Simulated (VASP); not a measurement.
# SbTePd (P1) in VASP: single point with PBEsol

Aim: the single point of SbTePd with PBEsol.

Program: VASP 6.6.1. These are calculated values, not measurements. Logs are shortened: lines on timing, memory, paths and dates and some standing lists are left out, and cuts for length are marked.

## 1. The cell of the first run

The typed cell holds 12 atoms: a = 6.633 Å, b = 6.633 Å, c = 6.633 Å, α = 90.00°, β = 90.00°, γ = 90.00°.

## 2. Single point, PBEsol

The input, INCAR:

```
ALGO     = Normal         # electronic algorithm
EDIFF    = 1E-6           # SCF threshold, eV
ENCUT    = 400            # plane-wave cutoff, eV
GGA      = PS             # functional
GGA_COMPAT= False        
ISIF     = 2              # what is computed and relaxed
ISMEAR   = -1             # smearing method
LASPH    = True           # aspherical terms in the spheres
LCHARG   = True           # write CHGCAR
LELF     = True           # ELF
LREAL    = False          # projectors in reciprocal space
LVHAR    = True         
LWAVE    = False          # write WAVECAR
NBANDS   = 54             # bands
NELM     = 120            # most SCF steps
PREC     = Accurate       # precision mode
SIGMA    = 0.05           # smearing width, eV
```

The input, KPOINTS:

```
k-points
0
Gamma
  2 2 2
```

The input, POSCAR:

```
SbTePd
1.0
    6.6329540000      0.0000000000      0.0000000000
    0.0000000000      6.6329540000      0.0000000000
    0.0000000000      0.0000000000      6.6329540000
Pd Sb Te
4 4 4
Direct
    0.9951436419      0.9877501035      0.9938042688
    0.5086430571      0.0046045849      0.4959624324
    0.5065797230      0.5090651918      0.0044951314
   -0.0003101182      0.5016727087      0.5089200076
    0.6198586633      0.6192023946      0.6148589301
    0.8789497108      0.3780100088      0.1233693163
    0.1202767274      0.8764398185      0.3794181295
    0.3705205855      0.1196922216      0.8725456260
    0.3838585342      0.3789982563      0.3850031223
    0.1265986467      0.6228124000      0.8852245922
    0.8805177904      0.1189616271      0.6129257040
    0.6105564730      0.8829996409      0.1235518896
```

Potentials or basis: VASP PAW PBE potentials, release 64 (Pd, Sb, Te).

On the command line:

```sh
$ cat potpaw_PBE.64/Pd/POTCAR potpaw_PBE.64/Sb/POTCAR potpaw_PBE.64/Te/POTCAR > POTCAR
$ mpirun -np 1 vasp_std > vasp.out
```

OUTCAR:

```text
EDIFF = 1E-6
   ENCUT = 400
   GGA = PS
   ISIF = 2
   ISMEAR = -1
   LASPH = True
   LREAL = False
   NELM = 120
   PREC = Accurate

 ion  position               nearest neighbor table
   1  0.995  0.988  0.994-  10 2.67   8 2.76  11 2.78  12 2.78   7 2.79   6 2.83
   2  0.509  0.005  0.496-  12 2.69  11 2.69   9 2.72   8 2.77   5 2.78   7 2.82
   3  0.507  0.509  0.004-  12 2.69   6 2.73  10 2.75   9 2.79   5 2.79   8 2.87
   4  1.000  0.502  0.509-   5 2.73  11 2.75   7 2.75  10 2.75   9 2.80   6 2.80
   5  0.620  0.619  0.615-   9 2.70   4 2.73   2 2.78   3 2.79  12 3.70  10 3.73
   6  0.879  0.378  0.123-   3 2.73  10 2.80   4 2.80   1 2.83  11 3.67   9 3.71
   7  0.120  0.876  0.379-  11 2.74   4 2.75   1 2.79   2 2.82  12 3.67  10 3.68   9 3.73
   8  0.371  0.120  0.873-   1 2.76   2 2.77  12 2.79   3 2.87   9 3.66  10 3.67  11 3.68  10 3.71

   9  0.384  0.379  0.385-   5 2.70   2 2.72   3 2.79   4 2.80   8 3.66   6 3.71   7 3.73
  10  0.127  0.623  0.885-   1 2.67   3 2.75   4 2.75   6 2.80   8 3.67   7 3.68   8 3.71   5 3.73

  11  0.881  0.119  0.613-   2 2.69   7 2.74   4 2.75   1 2.78   6 3.67   8 3.68
  12  0.611  0.883  0.124-   2 2.69   3 2.69   1 2.78   8 2.79   7 3.67   5 3.70

  LATTYP: Found a simple cubic cell.
 ALAT       =     6.6329540000

  Lattice vectors:

 A1 = (   6.6329540000,   0.0000000000,   0.0000000000)
 A2 = (   0.0000000000,   6.6329540000,   0.0000000000)
 A3 = (   0.0000000000,   0.0000000000,   6.6329540000)

Analysis of symmetry for initial positions (statically):
=====================================================================
 Subroutine PRICEL returns:
 Original cell was already a primitive cell.

 Routine SETGRP: Setting up the symmetry group for a
 simple cubic supercell.

 Subroutine GETGRP returns: Found  1 space group operations
 (whereof  1 operations were pure point group operations)
 out of a pool of 48 trial point group operations.

The static configuration has the point symmetry C_1 .

Analysis of symmetry for dynamics (positions and initial velocities):
=====================================================================
 Subroutine PRICEL returns:
 Original cell was already a primitive cell.

 Routine SETGRP: Setting up the symmetry group for a
 simple cubic supercell.

 Subroutine GETGRP returns: Found  1 space group operations
 (whereof  1 operations were pure point group operations)
 out of a pool of 48 trial point group operations.
[... 113 lines left out ...]
   TEBEG  =    0.0;   TEEND  =   0.0 temperature during run
   PSTRESS=    0.0 pullay stress
   NELECT =      84.0000    total number of electrons
   NUPDOWN=      -1.0000    fix difference up-down
   EMIN   =  10.00;   EMAX   =-10.00  energy-range for DOS
   EFERMI =   0.00;   METHOD = LEGACY
   ISMEAR =    -1;   SIGMA  =   0.05  broadening in eV -4-tet -1-fermi 0-gaus
   EFERMI_NEDOS =   21; number of points for ismear=-14 and -15
   IALGO  =     38    algorithm
   IMIX   =      4    mixing-type and parameters
     AMIX     =   0.40;   BMIX     =  1.00
     AMIX_MAG =   1.60;   BMIX_MAG =  1.00
  volume/ion in A,a.u.               =      24.32       164.11
  Fermi-wavevector in a.u.,A,eV,Ry     =   1.080922  2.042646 15.896937  1.168392
  Thomas-Fermi vector in A             =   2.216925
   LORBIT       =      0    0 simple, 1 ext, 2 COOP (PROOUT), +10 PAW based schemes
   GGA     = PS    functional components
   LHFCALC =     F    Hartree Fock is set to
   AEXX    =    0.0000 exact exchange contribution
   IVDW    =     0    specifies the selected vdW correction
   LEPSILON=     F    determine dielectric tensor
   LRPA    =     F    only Hartree local field effects (RPA)
 non-spin polarized calculation
  energy-cutoff  :      400.00
  volume of cell :      291.82
 maximum number of plane-waves:      5400
 NGX is ok and might be reduce to    48
   NGX = 21   NGY = 21   NGZ = 21

 number of electron      83.9999996 magnetization

 Free energy of the ion-electron system (eV)
  ---------------------------------------------------
  ext. energy  EPLUGINS =         0.00000000
  ---------------------------------------------------
  free energy    TOTEN  =       -60.38460456 eV

  energy without entropy =      -60.32038721  energy(sigma->0) =      -60.35249588

 E-fermi :   8.2983     XC(G=0): -10.6177

 val. band max:        8.2952740256   @ k =   0.5000   0.5000   0.0000
 cond. band min:       8.3420061531   @ k =   0.5000   0.0000   0.5000
 fundamental gap:      0.0467321275
 Fermi energy:         8.2982812478

 k-point     1 :       0.0000    0.0000    0.0000
  band No.  band energies     occupation
      1      -5.1584      2.00000
      2      -3.8830      2.00000
      3      -3.8360      2.00000
      4      -3.7657      2.00000
      5      -1.2680      2.00000
      6      -1.2363      2.00000
[... 445 lines left out ...]
     53      13.0872      0.00000
     54      13.1130      0.00000

------------------------ aborting loop because EDIFF is reached ----------------------------------------

  FORCE on cell =-STRESS in cart. coord.  units (eV):
  Direction    XX          YY          ZZ          XY          YZ          ZX
  --------------------------------------------------------------------------------------
  -------------------------------------------------------------------------------------
  Total       -5.1475915     -4.7173400     -5.7769620      0.1712343      1.0089517      0.1783170
  in kB      -28.2614017    -25.8992274    -31.7167835      0.9401137      5.5393654      0.9789993
  external PRESSURE =     -28.6258042 kB  Pullay stress =       0.0000000 kB

 VOLUME and BASIS-vectors are now :
 -----------------------------------------------------------------------------
  energy-cutoff  :      400.00
  volume of cell :      291.82
      direct lattice vectors                 reciprocal lattice vectors
     6.632954000  0.000000000  0.000000000     0.150762390  0.000000000  0.000000000
     0.000000000  6.632954000  0.000000000     0.000000000  0.150762390  0.000000000
     0.000000000  0.000000000  6.632954000     0.000000000  0.000000000  0.150762390

 POSITION                                       TOTAL-FORCE (eV/Angst)
 -----------------------------------------------------------------------------------
      6.60074      6.55170      6.59186         0.032333      0.575190      0.337822
      3.37381      0.03054      3.28970        -0.470442     -0.333461      0.325544
      3.36012      3.37661      0.02982        -0.041772     -0.454992     -0.206817
      6.63090      3.32757      3.37564        -0.009731      0.081685     -0.333635
      4.11149      4.10714      4.07833         0.954735      0.988002      1.133023
      5.83003      2.50732      0.81830        -0.496202     -0.614189      0.499125
      0.79779      5.81338      2.51666         0.753560     -0.728194     -0.823658
      2.45765      0.79391      5.78756        -0.396281      0.737355     -0.476645
      2.54612      2.51388      2.55371        -1.001735     -0.746088     -1.007627
      0.83972      4.13109      5.87165         0.427787      0.234900     -0.597889
      5.84043      0.78907      4.06551        -0.588637      0.724531      0.927967
      4.04979      5.85690      0.81951         0.836385     -0.464738      0.222790
 -----------------------------------------------------------------------------------
    total drift:                                0.000214      0.000111     -0.000077

  FREE ENERGIE OF THE ION-ELECTRON SYSTEM (eV)
  ---------------------------------------------------
  free  energy   TOTEN  =       -60.3846045628 eV

  energy  without entropy=      -60.3203872059  energy(sigma->0) =      -60.35249588
```

Wall time 4.6 min (1 thread of Intel Xeon 8481C, shared host); peak memory 0.35 GiB.

What came out:

```
Free energy            : -60.3846 eV
Pressure               : -2.9 GPa
Largest force          : 1.781 eV/Å
Band gap on the k mesh : zero (bands 42 and 43 overlap by 1.22 eV)
```

Forces on the atoms (eV/Å):
```
Pd   0.032  0.575  0.338
Pd  -0.470 -0.333  0.326
Pd  -0.042 -0.455 -0.207
Pd  -0.010  0.082 -0.334
Sb   0.955  0.988  1.133
Sb  -0.496 -0.614  0.499
Sb   0.754 -0.728 -0.824
Sb  -0.396  0.737 -0.477
Te  -1.002 -0.746 -1.008
Te   0.428  0.235 -0.598
Te  -0.589  0.725  0.928
Te   0.836 -0.465  0.223
```

Stress tensor (GPa, compression positive):
```
-2.83  0.09  0.10
 0.09 -2.59  0.55
 0.10  0.55 -3.17
```

Caveat: the k points lie up to 0.47 Å⁻¹ apart, too coarse for converged energies and pressures of a metal; the PAW data sets were made with another functional, which shifts forces and pressure a little; spin-orbit coupling is left out, which moves the levels of the heavy elements.

The gap in the log of VASP goes by the Fermi energy; the results here count the filled bands.